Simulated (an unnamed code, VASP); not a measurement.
# LaB6: VASP beside the unnamed code

Contents of INCAR:

```
ALGO     = Normal         # electronic algorithm
EDIFF    = 1E-7           # SCF threshold, eV
EDIFFG   = -0.08          # ionic threshold
ENCUT    = 500            # plane-wave cutoff, eV
GGA      = PE             # functional
GGA_COMPAT= False        
IBRION   = 2              # ionic algorithm
ISIF     = 3              # what is computed and relaxed
ISMEAR   = 0              # smearing method
LASPH    = True           # aspherical terms in the spheres
LCHARG   = False          # write CHGCAR
LMAXMIX  = 6              # l up to which the mixer works
LREAL    = False          # projectors in reciprocal space
LWAVE    = False          # write WAVECAR
NELM     = 200            # most SCF steps
NELMIN   = 4            
NSW      = 36             # ionic steps
PREC     = Accurate       # precision mode
SIGMA    = 0.2            # smearing width, eV
```

KPOINTS

```
k-points
0
Gamma
  4 4 5
```

Contents of POSCAR:

```
LaB6
1.0
    5.1000000000      0.0000000000      0.0000000000
   -2.5500000000      4.4167295600      0.0000000000
    0.0000000000      0.0000000000      3.5000000000
La B
1 6
Direct
    0.0000000000      0.0000000000      0.0000000000
    0.6667000000      0.0000000000      0.5000000000
    0.6667000000      0.6667000000      0.5000000000
    0.0000000000      0.3333000000      0.5000000000
    0.0000000000      0.6667000000      0.5000000000
    0.3333000000      0.3333000000      0.5000000000
    0.3333000000      0.0000000000      0.5000000000
```

Input for the unnamed code:

```yaml
crystal:
  lattice:
    - [5.1, 0.0, 0.0]
    - [-2.55, 4.41672956, 0.0]
    - [0.0, 0.0, 3.5]
  atoms:
    - { symbol: La, position: [0.0, 0.0, 0.0] }
    - { symbol: B, position: [0.6667, 0.0, 0.5] }
    - { symbol: B, position: [0.6667, 0.6667, 0.5] }
    - { symbol: B, position: [0.0, 0.3333, 0.5] }
    - { symbol: B, position: [0.0, 0.6667, 0.5] }
    - { symbol: B, position: [0.3333, 0.3333, 0.5] }
    - { symbol: B, position: [0.3333, 0.0, 0.5] }
basis:
  ecutwfc: 420
kpoints:
  mp_grid: { grid: [4, 4, 5] }
hamiltonian:
  xc: pbe
scf:
  occupations: { method: gaussian, width: 0.2 }
  lower_state_search: "off"
output:
  forces: true
  stress: true
  eigenvalues: true
relax:
  adjacent_minimum: "off"
  f_tol: 0.08
  max_steps: 16
  cell: { stress_tol: 0.8 }
```

Alike in both runs: task relaxation of cell and atoms; functional PBE; k mesh 4 × 4 × 5; occupations gaussian, width 0.2 eV; no spin polarisation.

|  | VASP | unnamed code |
| --- | --- | --- |
| version | VASP 6.6.1 | unnamed code |
| potentials or method | VASP PAW PBE potentials, release 64 (La, B) | scalar-relativistic, plane waves, PAW |
| plane-wave cutoff (eV) | 500 | 420 |
| valence electrons in the cell | 29 | 29 |

|  | VASP | unnamed code | unnamed code less VASP |
| --- | --- | --- | --- |
| gap on the k mesh at the Fermi level, each at its own relaxed structure (eV) | none | none | - |
| relaxed volume (Å³/atom) | 14.69 | 14.71 | +0.021 |
| relaxed length of the cell vector where the two differ most in proportion (Å) | 5.063 | 5.066 | +0.0029 |

A gap of «none» marks a metal or a gap that the smearing closes.

Spin-orbit coupling is off throughout. Noted on VASP's run: the volume moved by over 15 %.

Time and hardware:

- unnamed code: 14 s of wall time on 1 thread of an Intel Xeon 6975P-C (Granite Rapids), started by `dft run input.yaml --threads 1 --pin off --max-ram 2560MiB --backend cpu --events-out ev --progress --plain --runs-dir out`.

Each run was timed once on a shared host, so it is rough. The unnamed code's time covers its whole relaxation, of 11 steps. The unnamed code was a development build.
